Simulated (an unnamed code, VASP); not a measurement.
# CrTeSe in VASP and in the unnamed code

```
Cr Se Te
1.0
     3.31802    0.00000    0.00000
    -1.65901    2.87349    0.00000
     0.00000    0.00000   30.75283
Cr Se Te
1 1 1
Direct
  0.33333 0.66667 0.29552
  0.66667 0.33333 0.34417
  0.66667 0.33333 0.23827
```

Change from the starting cell: hydrostatic strain -1.0%.

Alike in both runs: task single point; functional PBE; k mesh 12 × 12 × 1; occupations fermi-dirac, width 0.02 eV; no spin polarisation.

```csv
,VASP,unnamed code
version,VASP 6.6.1,unnamed code
potentials or method,"VASP PAW PBE potentials, release 64 (Cr_pv, Se, Te)","plane waves, PAW"
plane-wave cutoff (eV),520,420
valence electrons in the cell,24,46
```

```tsv
	VASP	unnamed code	unnamed code less VASP
rms of the force components (eV/Å)	0.135	0.133	-0.0025
```

Atom by atom the forces differ by 0.007 eV/Å (rms over components). With one functional, cell and mesh, what is left measures potentials, basis and numerics. VASP's potentials hold 24 valence electrons a cell and the unnamed code's 46, so a difference there can come from the potentials and not from the codes.

Spin-orbit coupling is off throughout.

Time and hardware:

- unnamed code: 9.6 s of wall time on 4 threads of an Arm Neoverse N1, started by `dft run input.yaml --threads 4 --pin off --max-ram 5529MiB --backend cpu --events-out ev --progress --plain --runs-dir out`.

Each time is that of a single run on a host shared with other jobs, which can slow it. A time includes anything else that the run computed. The unnamed code was a development build. These times show the scale of the cost.
